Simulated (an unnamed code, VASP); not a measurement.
## Ge: VASP beside the unnamed code

```xyz
4
Lattice="3.4711 0.0000 0.0000 -1.7355 3.0061 0.0000 0.0000 0.0000 9.5420" Properties=species:S:1:pos:R:3 pbc="T T T"
Ge    0.0000    0.0000    0.0000
Ge    0.0000    0.0000    4.7710
Ge    0.0000    2.0040    0.0477
Ge    1.7355    1.0020    4.8187
```

Alike in both runs: task relaxation of cell and atoms; functional PBE; k mesh 6 × 6 × 2; occupations gaussian, width 0.1 eV; no spin polarisation.

|  | VASP | unnamed code |
| --- | --- | --- |
| version | VASP 6.6.1 | unnamed code |
| potentials or method | VASP PAW PBE potentials, release 64 (Ge_d) | scalar-relativistic, plane waves, PAW |
| plane-wave cutoff (eV) | 600 | 420 |
| valence electrons in the cell | 56 | 56 |

```csv
,VASP,unnamed code,unnamed code less VASP
"gap on the k mesh at the Fermi level, each at its own relaxed structure (eV)",none,none,-
relaxed volume (Å³/atom),20.44,20.28,-0.163
relaxed length of the cell vector where the two differ most in proportion (Å),3.867,3.855,-0.0117
```

A gap of «none» marks a metal or a gap that the smearing closes.

Noted on VASP's run: the volume moved by over 15 %.
